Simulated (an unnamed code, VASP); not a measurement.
**One calculation of Al2Cu, two programs**

INCAR

```
  PREC = Accurate
  ENCUT = 600
  EDIFF = 1E-7
  ISMEAR = 0
  SIGMA = 0.1
  LREAL = False
  LASPH = True
  NELM = 60
  ALGO = Fast
  ISIF = 3
  LWAVE = False
  LCHARG = False
  GGA = CA
  IBRION = 2
  NSW = 100
  EDIFFG = -0.005
```

KPOINTS

```
regular mesh
0
Gamma
  14 14 14
```

Contents of POSCAR:

```
Al2Cu
1.0
   -2.0303375000      2.0303375000      2.8510940000
    2.0303375000     -2.0303375000      2.8510940000
    2.0303375000      2.0303375000     -2.8510940000
Al Cu
2 1
Direct
    0.7500000000      0.2500000000      0.5000000000
    0.2500000000      0.7500000000      0.5000000000
    0.5000000000      0.5000000000      0.0000000000
```

Input for the unnamed code:

```yaml
crystal:
  lattice:
    - [-2.0303375, 2.0303375, 2.851094]
    - [2.0303375, -2.0303375, 2.851094]
    - [2.0303375, 2.0303375, -2.851094]
  atoms:
    - { symbol: Al, position: [0.75, 0.25, 0.5] }
    - { symbol: Al, position: [0.25, 0.75, 0.5] }
    - { symbol: Cu, position: [0.5, 0.5, 0.0] }
basis:
  ecutwfc: 420
kpoints:
  mp_grid: { grid: [14, 14, 14] }
hamiltonian:
  xc: lda
scf:
  occupations: { method: gaussian, width: 0.1 }
output:
  forces: true
  stress: true
  eigenvalues: true
  write_density: true
  write_potential: true
  elf: true
  volumetric_format: npy
relax:
  adjacent_minimum: "off"
  f_tol: 0.005
  max_steps: 80
  cell: { stress_tol: 0.05 }
```

Alike in both runs: task relaxation of cell and atoms; functional LDA; k mesh 14 × 14 × 14; occupations gaussian, width 0.1 eV; no spin polarisation.

|  | VASP | unnamed code |
| --- | --- | --- |
| version | VASP 6.6.1 | unnamed code |
| potentials or method | VASP PAW LDA potentials, release 64 (Al, Cu) | scalar-relativistic, plane waves, PAW |
| plane-wave cutoff (eV) | 600 | 420 |
| valence electrons in the cell | 17 | 25 |

The unnamed code gave:

* gap on the k mesh at the Fermi level, each at its own relaxed structure (eV): none
* relaxed volume (Å³/atom): 15.19
* relaxed length of the cell vector where the two differ most in proportion (Å): 4.010

Task: What did VASP give for the same quantities?

Result: gap on the k mesh at the Fermi level, each at its own relaxed structure (eV): none; relaxed volume (Å³/atom): 15.24; relaxed length of the cell vector where the two differ most in proportion (Å): 4.013.

LDA's correlation is that of Perdew and Zunger in VASP and of Perdew and Wang (1992) in the unnamed code. A gap of «none» marks a metal or a gap that the smearing closes. VASP's potentials hold 17 valence electrons a cell and the unnamed code's 25, so a difference there can come from the potentials and not from the codes.

Cost of the runs:

|  | unnamed code | VASP |
| --- | --- | --- |
| wall time | 57 s | not given |
| run on | 1 thread | 1 core |
| processor | Arm Neoverse V1 | Intel Xeon 8259CL |
| launch command | `dft run input.yaml --threads 1 --pin off --max-ram 3072MiB --backend cpu --events-out ev --progress --plain --runs-dir out` | `mpirun -np 1 vasp_std > vasp.out` |

Each time is that of a single run on a host shared with other jobs, which can slow it. The unnamed code's time covers its whole relaxation, of 5 steps. The unnamed code was a development build.
